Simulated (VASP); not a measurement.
Here is a VASP 6.6.1 calculation.

The input POSCAR:

```
MgO
1.0
    2.9380209034      0.0000000000      0.0000000000
   -1.4690104517      2.5444007392      0.0000000000
    0.0000000000      0.0000000000      2.6796800000
Mg O
1 1
Direct
   -0.0101721023      0.0277907002      0.0000000000
    0.3333333333      0.6666666667      0.5000000000
```

File INCAR.step1:

```
  PREC = Accurate
  ENCUT = 920
  ISMEAR = 0
  SIGMA = 0.05
  LREAL = False
  LASPH = True
  NELM = 120
  NBANDS = 15
  GGA = PE
  ALGO = Normal
  EDIFF = 1E-5
  LWAVE = True
  LCHARG = False
  GGA_COMPAT = False
```

Contents of INCAR.step2:

```
  PREC = Accurate
  ENCUT = 920
  EDIFF = 1E-6
  ISMEAR = 0
  SIGMA = 0.05
  LREAL = False
  LASPH = True
  NELM = 120
  ALGO = Normal
  ISIF = 2
  LWAVE = False
  LCHARG = False
  METAGGA = R2SCAN
  LMIXTAU = True
  NBANDS = 15
  ISTART = 1
  GGA_COMPAT = False
```

File KPOINTS:

```
Automatic mesh
0
Gamma
  9 9 8
```

Potentials or basis: VASP PAW PBE potentials, release 64 (Mg_sv, O).

Run with:

```bash
$ cat potpaw_PBE.64/Mg_sv/POTCAR potpaw_PBE.64/O/POTCAR > POTCAR
$ cp INCAR.step1 INCAR
$ mpirun -np 1 vasp_std > vasp.out
$ cp INCAR.step2 INCAR
$ mpirun -np 1 vasp_std > vasp.out
```

Task: What does it give for the pressure?

Result: -4.2 GPa.

Task: Predict the band gap on the k mesh.

Result: 3.78 eV (least direct gap 4.21 eV).

Forces on the atoms (eV/Å):
```
Mg   0.187 -0.250  0.000
O   -0.187  0.250  0.000
```

Caveat: the cell differs from its parent crystal (all Mg atoms moved -0.100 Å, as atom 1 along Cartesian [1 -1 0]); the cell stands under tension; the PAW data sets were made with another functional, which shifts forces and pressure a little. A k mesh can miss the band edges.

The r2SCAN single point behind this (2 atoms in its input) took 7.1 min of wall time on one MPI rank of Intel Xeon Platinum 8259CL (Skylake/Cascade Lake). The host was shared with other jobs.
